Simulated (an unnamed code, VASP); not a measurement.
**One calculation of NbPO4, two programs**

```xyz
6
Lattice="0.0000 3.0971 3.0971 3.0971 0.0000 3.0971 3.0971 3.0971 0.0000" Properties=species:S:1:pos:R:3 pbc="T T T"
Nb    0.0000    0.0000    0.0000
P     4.6457    4.6457    4.6457
O     2.3140    3.8802    3.8802
O     2.3140    2.3140    2.3140
O     3.8802    2.3140    3.8802
O     3.8802    3.8802    2.3140
```

Change from the starting cell: species swapped into the YInCu4 type (F-43m, No. 216).

Alike in both runs: functional PBE; k mesh 6 × 6 × 6; occupations gaussian, width 0.1 eV; collinear spin.

The unnamed code relaxed the structure, and its values are those at the end. VASP's run is a single point on that final structure, the one shown.

```csv
,VASP,unnamed code
version,VASP 6.6.1,unnamed code
potentials or method,"VASP PAW PBE potentials, release 64 (Nb_sv, P, O)","scalar-relativistic, plane waves, PAW"
plane-wave cutoff (eV),520,420
valence electrons in the cell,42,42
```

|  | VASP | unnamed code | unnamed code less VASP |
| --- | --- | --- | --- |
| gap on the k mesh at the Fermi level (eV) | none | none | - |
| pressure (GPa) | -1.6 | 0.0 | +1.59 |
| rms of the force components (eV/Å) | 0.078 | 0.000 | -0.0776 |
| net moment per atom (μB) | 0.00 | 0.32 | +0.324 |
| size of the moment on the site where the two differ most (μB) | 0.00 | 0.42 | +0.423 |

The net moments are unlike, so the other rows may belong to different states. Site moments also hang on the region over which each program counts them. A gap of «none» marks a metal or a gap that the smearing closes. The unnamed code's warnings: no starting moments.

Cost of the runs:

|  | unnamed code | VASP |
| --- | --- | --- |
| wall time | 53 s | not given |
| run on | 1 thread | 1 core |
| processor | Arm Neoverse V1 | AMD EPYC 9R45 (Zen 5) |
| launch command | `dft run input.yaml --threads 1 --pin off --max-ram 2048MiB --backend cpu --events-out ev --progress --plain --runs-dir out` | `mpirun -np 1 vasp_std > vasp.out` |

Each run was timed once on a host shared with other jobs, which can slow it. The unnamed code's time covers its whole relaxation, of 7 steps. The unnamed code was a development build.
